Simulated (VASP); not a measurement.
# GeSe (P1) in VASP: single point with PBE+D3(BJ)

Aim: the single point of GeSe with PBE+D3(BJ).

All numbers are computed with VASP 6.6.1; they aren't measurements. Logs are shortened: lines on timing, memory, paths and dates and some standing lists are left out, and cuts for length are marked.

## Step 1: The cell of the first run

The typed cell holds 8 atoms: a = 10.962 Å, b = 3.877 Å, c = 4.429 Å, α = 90.00°, β = 90.00°, γ = 90.00°.

## Step 2: Single point, PBE+D3(BJ) (atom 1 moved 0.30 Å, then relaxed in part)

The input, INCAR:

```
SYSTEM = GeSe
PREC = Accurate
ENCUT = 500
EDIFF = 1E-6
ISMEAR = 0
SIGMA = 0.05
LREAL = .False.
LASPH = .True.
NELM = 120
ALGO = Normal
ISIF = 2
LWAVE = .False.
LCHARG = .False.
GGA = PE
IVDW = 12
NBANDS = 50
GGA_COMPAT = .False.
```

The input, KPOINTS:

```
Automatic mesh
0
Gamma
  4 8 6
  0 0 0
```

The input, POSCAR:

```
GeSe
1.0
   10.9623945550      0.0000000000      0.0000000000
    0.0000000000      3.8767405810      0.0000000000
    0.0000000000      0.0000000000      4.4288126045
Ge Se
4 4
Direct
    0.3767299348      0.7508249555      0.6137156405
    0.1231489747      0.2499500560      0.1143593427
    0.8767091454      0.7494720705      0.8861022040
    0.6233260129      0.2497788536      0.3858814220
    0.1454107514      0.7501027450      0.5022640582
    0.3545794677      0.2506120689      0.0019823708
    0.6453946632      0.7497078354      0.9977904380
    0.8547010499      0.2495514151      0.4979045235
```

Potentials or basis: VASP PAW PBE potentials, release 64 (Ge_d, Se).

Started as:

```
cat potpaw_PBE.64/Ge_d/POTCAR potpaw_PBE.64/Se/POTCAR > POTCAR
mpirun -np 1 vasp_std > vasp.out
```

OUTCAR:

```text
SYSTEM = GeSe
   PREC = Accurate
   ENCUT = 500
   EDIFF = 1E-6
   ISMEAR = 0
   LREAL = .False.
   LASPH = .True.
   NELM = 120
   ISIF = 2
   GGA = PE
   IVDW = 12
 IVDW          = 12

 ion  position               nearest neighbor table
   1  0.377  0.751  0.614-   5 2.58   6 2.60   6 2.60
   2  0.123  0.250  0.114-   6 2.59   5 2.60   5 2.60
   3  0.877  0.749  0.886-   7 2.58   8 2.60   8 2.60
   4  0.623  0.250  0.386-   8 2.58   7 2.60   7 2.60
   5  0.145  0.750  0.502-   1 2.58   2 2.60   2 2.60
   6  0.355  0.251  0.002-   2 2.59   1 2.60   1 2.60
   7  0.645  0.750  0.998-   3 2.58   4 2.60   4 2.60
   8  0.855  0.250  0.498-   4 2.58   3 2.60   3 2.60

  LATTYP: Found a simple orthorhombic cell.
 ALAT       =     3.8767405810
 B/A-ratio  =     1.1424062333
 C/A-ratio  =     2.8277348783

  Lattice vectors:

 A1 = (   0.0000000000,   3.8767405810,   0.0000000000)
 A2 = (   0.0000000000,   0.0000000000,   4.4288126045)
 A3 = (  10.9623945550,   0.0000000000,   0.0000000000)

Analysis of symmetry for initial positions (statically):
=====================================================================
 Subroutine PRICEL returns:
 Original cell was already a primitive cell.

 Routine SETGRP: Setting up the symmetry group for a
 simple orthorhombic supercell.

 Subroutine GETGRP returns: Found  1 space group operations
 (whereof  1 operations were pure point group operations)
 out of a pool of  8 trial point group operations.

The static configuration has the point symmetry C_1 .

Analysis of symmetry for dynamics (positions and initial velocities):
=====================================================================
 Subroutine PRICEL returns:
 Original cell was already a primitive cell.

 Routine SETGRP: Setting up the symmetry group for a
 simple orthorhombic supercell.

 Subroutine GETGRP returns: Found  1 space group operations
 (whereof  1 operations were pure point group operations)
 out of a pool of  8 trial point group operations.

The dynamic configuration has the point symmetry C_1 .

 Subroutine INISYM returns: Found  1 space group operations
 (whereof  1 operations are pure point group operations),
 and found     1 'primitive' translations

----------------------------------------------------------------------------------------

                                     Primitive cell

  volume of cell :     188.2173

  direct lattice vectors                    reciprocal lattice vectors
    10.962394555  0.000000000  0.000000000     0.091220946  0.000000000  0.000000000
     0.000000000  3.876740581  0.000000000     0.000000000  0.257948650  0.000000000
     0.000000000  0.000000000  4.428812605     0.000000000  0.000000000  0.225794155

  length of vectors
    10.962394555  3.876740581  4.428812605     0.091220946  0.257948650  0.225794155

  position of ions in fractional coordinates (direct lattice)
     0.376729935  0.750824956  0.613715640
     0.123148975  0.249950056  0.114359343
     0.876709145  0.749472070  0.886102204
     0.623326013  0.249778854  0.385881422
     0.145410751  0.750102745  0.502264058
     0.354579468  0.250612069  0.001982371
     0.645394663  0.749707835  0.997790438
     0.854701050  0.249551415  0.497904523

  ion indices of the primitive-cell ions
   primitive index   ion index
                 1           1
                 2           2
                 3           3
                 4           4
                 5           5
                 6           6
                 7           7
                 8           8

----------------------------------------------------------------------------------------

 KPOINTS: Automatic mesh

Automatic generation of k-mesh.
 Grid dimensions read from file:
 generate k-points for:    4    8    6

 Generating k-lattice:

  Cartesian coordinates                     Fractional coordinates (reciprocal lattice)
     0.022805236  0.000000000  0.000000000     0.250000000  0.000000000  0.000000000
     0.000000000  0.032243581  0.000000000     0.000000000  0.125000000  0.000000000
     0.000000000  0.000000000  0.037632359     0.000000000  0.000000000  0.166666667

  Length of vectors
     0.022805236  0.032243581  0.037632359

  Shift w.r.t. Gamma in fractional coordinates (k-lattice)
     0.000000000  0.000000000  0.000000000

 Subroutine IBZKPT returns following result:
 ===========================================

 Found    100 irreducible k-points:

 Following reciprocal coordinates:
            Coordinates               Weight
  0.000000  0.000000  0.000000      1.000000
  0.250000  0.000000  0.000000      2.000000
  0.500000  0.000000  0.000000      1.000000
  0.000000  0.125000  0.000000      2.000000
  0.250000  0.125000  0.000000      2.000000
 -0.250000  0.125000  0.000000      2.000000
[... 16 lines left out ...]
  0.000000  0.125000  0.166667      2.000000
  0.000000  0.125000 -0.166667      2.000000
 [... further k-points ...]
   k-points           NKPTS =    100   k-points in BZ     NKDIM =    100   number of bands    NBANDS=     50
   number of dos      NEDOS =    301   number of ions     NIONS =      8
   total plane-waves  NPLWV =  71680
   dimension x,y,z NGX =    80 NGY =   28 NGZ =   32
   dimension x,y,z NGXF=   160 NGYF=   56 NGZF=   64
   ions per type =               4   4
   NGX,Y,Z   is equivalent  to a cutoff of  12.13, 12.01, 12.01 a.u.
   NGXF,Y,Z  is equivalent  to a cutoff of  24.26, 24.01, 24.02 a.u.
 SYSTEM =  GeSe
   PREC   = accura    normal or accurate (medium, high low for compatibility)
   ISTART =      0    job   : 0-new  1-cont  2-samecut
   ICHARG =      2    charge: 1-file 2-atom 10-const
   ISPIN  =      1    spin polarized calculation?
   LNONCOLLINEAR =      F non collinear calculations
   LSORBIT =      F    spin-orbit coupling
   LASPH  =      T    aspherical Exc in radial PAW
   ENCUT  =  500.0 eV  36.75 Ry    6.06 a.u.  19.99  7.07  8.07*2*pi/ulx,y,z
   NELM   =    120;   NELMIN=  2; NELMDL= -5     # of ELM steps
   EDIFF  = 0.1E-05   stopping-criterion for ELM
   LREAL  =      F    real-space projection
   EDIFFG = 0.1E-04   stopping-criterion for IOM
   NSW    =      0    number of steps for IOM
   IBRION =     -1    ionic relax: 0-MD 1-quasi-New 2-CG
   NFREE  =      0    steps in history (QN), initial steepest desc. (CG)
   ISIF   =      2    stress and relaxation
   ISYM   =      2    0-nonsym 1-usesym 2-fastsym
   POTIM  = 0.5000    time-step for ionic-motion
   TEBEG  =    0.0;   TEEND  =   0.0 temperature during run
   PSTRESS=    0.0 pullay stress
   NELECT =      80.0000    total number of electrons
   NUPDOWN=      -1.0000    fix difference up-down
   EMIN   =  10.00;   EMAX   =-10.00  energy-range for DOS
   EFERMI =   0.00;   METHOD = LEGACY
   ISMEAR =     0;   SIGMA  =   0.05  broadening in eV -4-tet -1-fermi 0-gaus
   EFERMI_NEDOS =   21; number of points for ismear=-14 and -15
   IALGO  =     38    algorithm
   IMIX   =      4    mixing-type and parameters
     AMIX     =   0.40;   BMIX     =  1.00
     AMIX_MAG =   1.60;   BMIX_MAG =  1.00
  volume/ion in A,a.u.               =      23.53       158.77
  Fermi-wavevector in a.u.,A,eV,Ry     =   1.230887  2.326040 20.613967  1.515084
  Thomas-Fermi vector in A             =   2.365718
   LORBIT       =      0    0 simple, 1 ext, 2 COOP (PROOUT), +10 PAW based schemes
   GGA     = PE    functional components
   LHFCALC =     F    Hartree Fock is set to
   AEXX    =    0.0000 exact exchange contribution
   IVDW    =    12    specifies the selected vdW correction
   LEPSILON=     F    determine dielectric tensor
   LRPA    =     F    only Hartree local field effects (RPA)
 non-spin polarized calculation
 Gauss-broadening in eV      SIGMA  =   0.05
  energy-cutoff  :      500.00
  volume of cell :      188.22
 maximum number of plane-waves:      4824
   NGX = 39   NGY = 15   NGZ = 17

 number of electron      80.0000027 magnetization

 Free energy of the ion-electron system (eV)
  ---------------------------------------------------
  ext. energy  EPLUGINS =         0.00000000
  ---------------------------------------------------
  free energy    TOTEN  =       -33.85463142 eV

  energy without entropy =      -33.85463142  energy(sigma->0) =      -33.85463142

 E-fermi :   4.3455     XC(G=0):  -9.8210

 val. band max:        4.1372369828   @ k =   0.0000   0.0000   0.3333
 cond. band min:       4.8589099224   @ k =   0.0000   0.0000   0.0000
 fundamental gap:      0.7216729396
 Fermi energy:         4.3454519265

 k-point     1 :       0.0000    0.0000    0.0000
  band No.  band energies     occupation
      1     -20.4406      2.00000
      2     -20.4384      2.00000
      3     -20.4378      2.00000
      4     -20.4363      2.00000
      5     -20.4363      2.00000
      6     -20.4360      2.00000
[... 42 lines left out ...]
     49       9.0396      0.00000
     50       9.3299      0.00000

 k-point     2 :       0.2500    0.0000    0.0000
  band No.  band energies     occupation
      1     -20.4404      2.00000
      2     -20.4387      2.00000
      3     -20.4377      2.00000
      4     -20.4366      2.00000
      5     -20.4361      2.00000
      6     -20.4358      2.00000
[... 42 lines left out ...]
     49       9.2404      0.00000
     50       9.3568      0.00000

 k-point     3 :       0.5000    0.0000    0.0000
  band No.  band energies     occupation
      1     -20.4401      2.00000
      2     -20.4391      2.00000
      3     -20.4377      2.00000
      4     -20.4368      2.00000
      5     -20.4360      2.00000
      6     -20.4356      2.00000
[... 42 lines left out ...]
     49       9.2211      0.00000
     50       9.2338      0.00000

 k-point     4 :       0.0000    0.1250    0.0000
  band No.  band energies     occupation
      1     -20.4398      2.00000
      2     -20.4384      2.00000
      3     -20.4382      2.00000
      4     -20.4368      2.00000
      5     -20.4361      2.00000
      6     -20.4353      2.00000
[... 999 lines left out ...]
 k-point    23 :       0.0000    0.1250    0.1667
  band No.  band energies     occupation
      1     -20.4396      2.00000
      2     -20.4385      2.00000
      3     -20.4382      2.00000
      4     -20.4368      2.00000
      5     -20.4362      2.00000
      6     -20.4355      2.00000
[... 42 lines left out ...]
     49       8.3948      0.00000
     50       8.8475      0.00000

 k-point    24 :       0.0000    0.1250   -0.1667
  band No.  band energies     occupation
      1     -20.4396      2.00000
      2     -20.4385      2.00000
      3     -20.4382      2.00000
      4     -20.4368      2.00000
      5     -20.4362      2.00000
      6     -20.4355      2.00000
[... 42 lines left out ...]
     49       8.3950      0.00000
     50       8.8394      0.00000

 [... further k-points ...]

------------------------ aborting loop because EDIFF is reached ----------------------------------------

 Edisp (eV)   -2.86338

 E8    (eV) :    -1.2306

  FORCE on cell =-STRESS in cart. coord.  units (eV):
  Direction    XX          YY          ZZ          XY          YZ          ZX
  --------------------------------------------------------------------------------------
  -------------------------------------------------------------------------------------
  Total       0.03983     0.03022     0.01163    -0.00533    -0.00282     0.00399
  in kB       0.33905     0.25723     0.09899    -0.04533    -0.02400     0.03397
  external pressure =        0.23 kB  Pullay stress =        0.00 kB

 VOLUME and BASIS-vectors are now :
 -----------------------------------------------------------------------------
  energy-cutoff  :      500.00
  volume of cell :      188.22
      direct lattice vectors                 reciprocal lattice vectors
    10.962394555  0.000000000  0.000000000     0.091220946  0.000000000  0.000000000
     0.000000000  3.876740581  0.000000000     0.000000000  0.257948650  0.000000000
     0.000000000  0.000000000  4.428812605     0.000000000  0.000000000  0.225794155

 POSITION                                       TOTAL-FORCE (eV/Angst)
 -----------------------------------------------------------------------------------
      4.12986      2.91075      2.71803         0.014977     -0.003582     -0.008365
      1.35001      0.96899      0.50648        -0.010773      0.001908     -0.018573
      9.61083      2.90551      3.92438         0.016050      0.001538      0.012687
      6.83315      0.96833      1.70900        -0.014774     -0.000375      0.014240
      1.59405      2.90795      2.22443        -0.012663      0.000755      0.012390
      3.88704      0.97156      0.00878         0.010532     -0.001281      0.009287
      7.07507      2.90642      4.41903        -0.012867      0.000468     -0.011350
      9.36957      0.96745      2.20513         0.009517      0.000569     -0.010316
 -----------------------------------------------------------------------------------
    total drift:                               -0.000052     -0.000038     -0.000556

  FREE ENERGIE OF THE ION-ELECTRON SYSTEM (eV)
  ---------------------------------------------------
  free  energy   TOTEN  =       -36.7180119698 eV

  energy  without entropy=      -36.7180119698  energy(sigma->0) =      -36.71801197
```

Wall time 9.9 min (1 thread of Intel Xeon Platinum 8488C (Sapphire Rapids), shared host); peak memory 0.73 GiB.

What came out:

```yaml
Free_energy: -36.7180 eV
Pressure: 0.0 GPa
Largest_force: 0.022 eV/Å
Band_gap_on_the_k_mesh: 0.72 eV, indirect (least direct gap 0.92 eV)
Dispersion_energy_per_atom: -0.358 eV
```

Forces in eV/Å, atoms in the order of the input:
```
Ge   0.015 -0.004 -0.008
Ge  -0.011  0.002 -0.019
Ge   0.016  0.002  0.013
Ge  -0.015  0.000  0.014
Se  -0.013  0.001  0.012
Se   0.011 -0.001  0.009
Se  -0.013  0.000 -0.011
Se   0.010  0.001 -0.010
```

Caveat: the cell differs from its parent crystal (atom 1 moved 0.30 Å, then relaxed in part).
